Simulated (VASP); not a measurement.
# SiO2 (P3_221) in VASP: a series of runs, part 2 of 2

VASP 6.6.1. The steps go on from the part before.

## 3. Relaxation of shape and atoms at fixed volume, PBE (12.95 Å³/atom)

This run uses another cell than the first one, of 12.95 Å³/atom.

File INCAR:

```
SYSTEM = SiO2
PREC = Accurate
ENCUT = 600
EDIFF = 1E-7
ISMEAR = 0
SIGMA = 0.02
LREAL = .FALSE.
LASPH = .TRUE.
NELM = 120
ALGO = Normal
ISIF = 4
LWAVE = .FALSE.
LCHARG = .FALSE.
GGA = PE
IBRION = 2
NSW = 50
EDIFFG = -0.01
GGA_COMPAT = .FALSE.
NELMIN = 4
```

File KPOINTS:

```
Automatic mesh
0
G
  6 6 4
  0 0 0
```

File POSCAR:

```
SiO2
1.0
    4.9677374843      0.0000000000      0.0000000000
   -2.4838687422      4.3021868607      0.0000000000
    0.0000000000      0.0000000000      5.4538447194
Si O
3 6
Direct
    0.0000000000      0.4764209224      0.3333333333
    0.5235790776      0.5235790776      0.0000000000
    0.4764209224      0.0000000000      0.6666666667
    0.1583703054      0.7439649976      0.5389839560
    0.5855946922      0.8416296946      0.8723172893
    0.2560350024      0.4144053078      0.2056506227
    0.4144053078      0.2560350024      0.7943493773
    0.8416296946      0.5855946922      0.1276827107
    0.7439649976      0.1583703054      0.4610160440
```

Potentials or basis: VASP PAW PBE potentials, release 64 (Si, O).

On the command line:

```
$ cat potpaw_PBE.64/Si/POTCAR potpaw_PBE.64/O/POTCAR > POTCAR
$ mpirun -np 1 vasp_std > vasp.out
```

OUTCAR:

```text
SYSTEM = SiO2
   PREC = Accurate
   ENCUT = 600
   EDIFF = 1E-7
   ISMEAR = 0
   LREAL = .FALSE.
   LASPH = .TRUE.
   NELM = 120
   ISIF = 4
   GGA = PE
   IBRION = 2
   NSW = 50
   EDIFFG = -0.01
   NELMIN = 4

 ion  position               nearest neighbor table
   1  0.000  0.476  0.333-   6 1.61   9 1.61   8 1.61   4 1.61   2 3.08   2 3.08   3 3.08   3 3.08

   2  0.524  0.524  0.000-   5 1.61   8 1.61   7 1.61   6 1.61   3 3.08   1 3.08   3 3.08   1 3.08

   3  0.476  0.000  0.667-   7 1.61   4 1.61   5 1.61   9 1.61   2 3.08   2 3.08   1 3.08   1 3.08

   4  0.158  0.744  0.539-   3 1.61   1 1.61
   5  0.586  0.842  0.872-   2 1.61   3 1.61
   6  0.256  0.414  0.206-   1 1.61   2 1.61
   7  0.414  0.256  0.794-   3 1.61   2 1.61
   8  0.842  0.586  0.128-   2 1.61   1 1.61
   9  0.744  0.158  0.461-   1 1.61   3 1.61

  LATTYP: Found a hexagonal cell.
 ALAT       =     4.9677374843
 C/A-ratio  =     1.0978528428

  Lattice vectors:

 A1 = (   4.9677374843,   0.0000000000,   0.0000000000)
 A2 = (  -2.4838687422,   4.3021868607,   0.0000000000)
 A3 = (   0.0000000000,   0.0000000000,   5.4538447194)

Analysis of symmetry for initial positions (statically):
[... 192 lines left out ...]

  FORCE on cell =-STRESS in cart. coord.  units (eV):
  Direction    XX          YY          ZZ          XY          YZ          ZX
  --------------------------------------------------------------------------------------
  -------------------------------------------------------------------------------------
  Total        4.1230233      4.1230233      4.1847696     -0.0000000     -0.0000000      0.0000000
  in kB       56.6729343     56.6729343     57.5216670     -0.0000000     -0.0000000      0.0000000
  external PRESSURE =      56.9558452 kB  Pullay stress =       0.0000000 kB
[... 110 lines left out ...]
  FREE ENERGIE OF THE ION-ELECTRON SYSTEM (eV)
  ---------------------------------------------------
  free  energy   TOTEN  =       -71.1257699526 eV

  energy  without entropy=      -71.1257699526  energy(sigma->0) =      -71.12576995

[... ionic steps 4 to 20 ...]

--------------------------------------- Ionic step       21  -------------------------------------------

 number of electron      48.0000010 magnetization

------------------------ aborting loop because EDIFF is reached ----------------------------------------
[... 81 lines left out ...]
--------------------------------------- Ionic step       23  -------------------------------------------

 number of electron      48.0000010 magnetization

 Free energy of the ion-electron system (eV)
  ---------------------------------------------------
  ext. energy  EPLUGINS =         0.00000000
  ---------------------------------------------------
  free energy    TOTEN  =       -71.14836145 eV

  energy without entropy =      -71.14836145  energy(sigma->0) =      -71.14836145

 E-fermi :   0.9893     XC(G=0):  -9.0772

 val. band max:        0.8687950343   @ k =   0.3333   0.3333   0.0000
 cond. band min:       6.6372837652   @ k =   0.0000   0.0000   0.0000
 fundamental gap:      5.7684887309
 Fermi energy:         0.9892641051

 k-point     1 :       0.0000    0.0000    0.0000
  band No.  band energies     occupation
      1     -18.4137      2.00000
      2     -16.9434      2.00000
      3     -16.9434      2.00000
      4     -16.3206      2.00000
      5     -16.3016      2.00000
      6     -16.3016      2.00000
[... 793 lines left out ...]
  FREE ENERGIE OF THE ION-ELECTRON SYSTEM (eV)
  ---------------------------------------------------
  free  energy   TOTEN  =       -71.1483614456 eV

  energy  without entropy=      -71.1483614456  energy(sigma->0) =      -71.14836145

 reached required accuracy - stopping structural energy minimisation
```

Wall time 43 min (1 thread of Oxide Virtual Turin-like, shared host); peak memory 0.26 GiB.

Results:

* Free energy: -71.1484 eV
* Energy gained by relaxing: 5.6 meV/atom
* Ionic steps: 23
* Pressure after relaxing: 1.0 GPa
* Largest force after relaxing: 0.004 eV/Å
* Band gap on the k mesh: 5.77 eV (least direct gap 6.07 eV)

Forces in eV/Å, atoms in the order of the input:
```
Si   0.002 -0.003  0.000
Si   0.002  0.003  0.000
Si  -0.003  0.000  0.000
O    0.003 -0.003  0.000
O   -0.004 -0.001  0.000
O    0.001  0.004  0.000
O    0.003  0.003  0.000
O    0.001 -0.004  0.000
O   -0.004  0.001  0.000
```

Step by step:
| step | energy change (eV) | largest force (eV/Å) | pressure (GPa) | volume (Å³) |
| --- | --- | --- | --- | --- |
| 1 | 0.0000 | 0.2905 | 5.70 | 116.56 |
| 2 | -0.0192 | 0.1725 | 4.50 | 116.56 |
| 3 | -0.0281 | 0.1324 | 2.95 | 116.56 |
| 4 | -0.0344 | 0.1323 | 2.60 | 116.56 |
| 5 | -0.0411 | 0.2920 | 1.66 | 116.56 |
| 6 | -0.0425 | 0.2667 | 1.58 | 116.56 |
| 7 | -0.0458 | 0.1923 | 1.34 | 116.56 |
| 8 | -0.0482 | 0.0630 | 0.86 | 116.56 |
| 9 | -0.0482 | 0.0681 | 0.91 | 116.56 |
| 10 | -0.0484 | 0.0638 | 0.92 | 116.56 |
| 11 | -0.0489 | 0.0515 | 0.97 | 116.56 |
| 12 | -0.0496 | 0.0414 | 1.06 | 116.56 |
| 13 | -0.0501 | 0.0545 | 1.24 | 116.56 |
| 14 | -0.0502 | 0.0444 | 1.29 | 116.56 |
| 15 | -0.0502 | 0.0212 | 1.28 | 116.56 |
| 16 | -0.0503 | 0.0186 | 1.27 | 116.56 |
| 17 | -0.0504 | 0.0121 | 1.25 | 116.56 |
| 18 | -0.0506 | 0.0143 | 1.20 | 116.56 |
| 19 | -0.0506 | 0.0146 | 1.15 | 116.56 |
| 20 | -0.0506 | 0.0302 | 1.07 | 116.56 |
| 21 | -0.0506 | 0.0249 | 1.10 | 116.56 |
| 22 | -0.0507 | 0.0179 | 1.08 | 116.56 |
| 23 | -0.0507 | 0.0037 | 1.03 | 116.56 |

Final structure:
```xyz
9
Lattice="4.9650 0.0000 0.0000 -2.4825 4.2999 0.0000 0.0000 0.0000 5.4598" Properties=species:S:1:pos:R:3 pbc="T T T"
Si    3.7969    2.0233    1.8199
Si    1.3143    2.2765    0.0000
Si   -0.1462    4.2999    3.6398
O    -1.0958    3.1551    2.9877
O     0.7978    3.6712    4.8076
O     0.2980    1.7733    1.1678
O     1.3868    1.1447    4.2920
O     2.7805    2.5265    0.6521
O     3.2803    0.6286    2.4721
```

Levels at points of the mesh, in eV from the valence-band top:
```tsv
k point	band 20	band 21	band 22	band 23	band 24	band 25	band 26	band 27	band 28	band 29
(0.00, 0.00, 0.00)	-0.98	-0.98	-0.67	-0.31	-0.31	5.77	9.14	9.14	9.56	9.56
(0.50, 0.00, 0.00)	-1.07	-1.00	-0.75	-0.26	-0.04	7.98	8.76	9.46	9.51	10.34
(0.00, 0.00, 0.50)	-1.48	-1.18	-0.21	-0.21	-0.09	7.70	7.70	8.93	9.57	9.57
(0.50, 0.00, 0.50)	-1.11	-0.86	-0.82	-0.58	-0.18	8.51	9.07	9.49	9.68	10.05
```

## 4. Relaxation of shape and atoms at fixed volume, PBE (13.75 Å³/atom)

This run uses another cell than the first one, of 13.75 Å³/atom.

INCAR is that of step 3.

KPOINTS is that of step 3.

POSCAR, as its differences from that of step 3:

```diff
@@ -2,5 +2,5 @@
 1.0
-    4.9677374843      0.0000000000      0.0000000000
-   -2.4838687422      4.3021868607      0.0000000000
-    0.0000000000      0.0000000000      5.4538447194
+    5.0681228635      0.0000000000      0.0000000000
+   -2.5340614317      4.3891231493      0.0000000000
+    0.0000000000      0.0000000000      5.5640530932
 Si O
```

On the command line:

```
$ cat potpaw_PBE.64/Si/POTCAR potpaw_PBE.64/O/POTCAR > POTCAR
$ mpirun -np 1 vasp_std > vasp.out
```

It took 24 min on 1 thread of Oxide Virtual Turin-like, shared host; peak memory 0.27 GiB.

Results (log left out):

```
Free energy                  : -71.1668 eV
Energy gained by relaxing    : 5.5 meV/atom
Ionic steps                  : 17
Pressure after relaxing      : -0.9 GPa
Largest force after relaxing : 0.007 eV/Å
Band gap on the k mesh       : 5.60 eV (least direct gap 5.95 eV)
```

Forces on the atoms (eV/Å):
```
Si  -0.003  0.006  0.000
Si  -0.003 -0.006  0.000
Si   0.007  0.000  0.000
O   -0.001  0.002  0.002
O    0.002  0.000  0.002
O   -0.001 -0.002  0.002
O   -0.001 -0.002 -0.002
O   -0.001  0.002 -0.002
O    0.002  0.000 -0.002
```

Step by step:
```
step  energy change (eV)  largest force (eV/Å)  pressure (GPa)  volume (Å³)
   1              0.0000                0.2803           -5.10       123.77
   2             -0.0179                0.1643           -4.19       123.77
   3             -0.0265                0.1409           -2.98       123.77
   4             -0.0289                0.2471           -2.67       123.77
   5             -0.0292                0.1941           -2.74       123.77
   6             -0.0314                0.1787           -2.66       123.77
   7             -0.0368                0.1330           -2.38       123.77
   8             -0.0434                0.0795           -1.86       123.77
   9             -0.0400                0.2030           -0.95       123.77
  10             -0.0445                0.0837           -1.52       123.77
  11             -0.0463                0.0787           -1.41       123.77
  12             -0.0486                0.0868           -1.09       123.77
  13             -0.0482                0.1493           -0.96       123.77
  14             -0.0491                0.0151           -1.03       123.77
  15             -0.0492                0.0129           -1.01       123.77
  16             -0.0494                0.0112           -0.92       123.77
  17             -0.0494                0.0066           -0.93       123.77
```

Final structure:
```cif
data_structure
_symmetry_space_group_name_H-M 'P 1'
_symmetry_Int_Tables_number 1
_cell_length_a 5.0724
_cell_length_b 5.0724
_cell_length_c 5.5547
_cell_angle_alpha 90.000
_cell_angle_beta 90.000
_cell_angle_gamma 120.000
_cell_volume 123.77
loop_
_atom_site_label
_atom_site_type_symbol
_atom_site_fract_x
_atom_site_fract_y
_atom_site_fract_z
_atom_site_occupancy
Si1 Si 0.00000 0.48304 0.33333 1
Si2 Si 0.51696 0.51696 0.00000 1
Si3 Si 0.48304 0.00000 0.66667 1
O1 O 0.17340 0.75678 0.52808 1
O2 O 0.58338 0.82660 0.86142 1
O3 O 0.24322 0.41662 0.19475 1
O4 O 0.41662 0.24322 0.80525 1
O5 O 0.82660 0.58338 0.13858 1
O6 O 0.75678 0.17340 0.47192 1
```

Levels at points of the mesh, in eV from the valence-band top:
```
           k point  band 22  band 23  band 24  band 25  band 26  band 27
(0.00, 0.00, 0.00)    -0.37    -0.37    -0.35     5.60     8.99     8.99
(0.50, 0.00, 0.00)    -0.86    -0.28     0.00     7.70     8.49     9.42
(0.00, 0.00, 0.50)    -0.18    -0.06    -0.06     7.46     7.46     8.61
(0.50, 0.00, 0.50)    -0.71    -0.63    -0.25     8.27     8.85     9.31
```

A k mesh can miss the band edges.

## 5. Overview

| cell | gap on the mesh (eV) | pressure (GPa) | largest force (eV/Å) |
| --- | --- | --- | --- |
| relaxed from a = 4.913, b = 4.913, c = 5.405 Å, angles 90.0, 90.0, 120.0°, 9 atoms, atomic positions A | 5.85 | 2.2 | 0.01 |
| relaxed from a = 4.968, b = 4.968, c = 5.454 Å, angles 90.0, 90.0, 120.0°, 9 atoms, atomic positions B | 5.77 | 1.0 | - |
| relaxed from a = 5.068, b = 5.068, c = 5.564 Å, angles 90.0, 90.0, 120.0°, 9 atoms, atomic positions B | 5.60 | -0.9 | 0.01 |

Alike in all rows: task relaxation of shape and atoms at fixed volume; level PBE; potentials or basis VASP PAW PBE potentials, release 64 (Si, O); no spin polarisation; k mesh 6 × 6 × 4; cutoff (eV) 600; smearing gaussian 0.02 eV.

Total energies depend on the potentials used, so only differences within one code and one set of settings carry meaning.
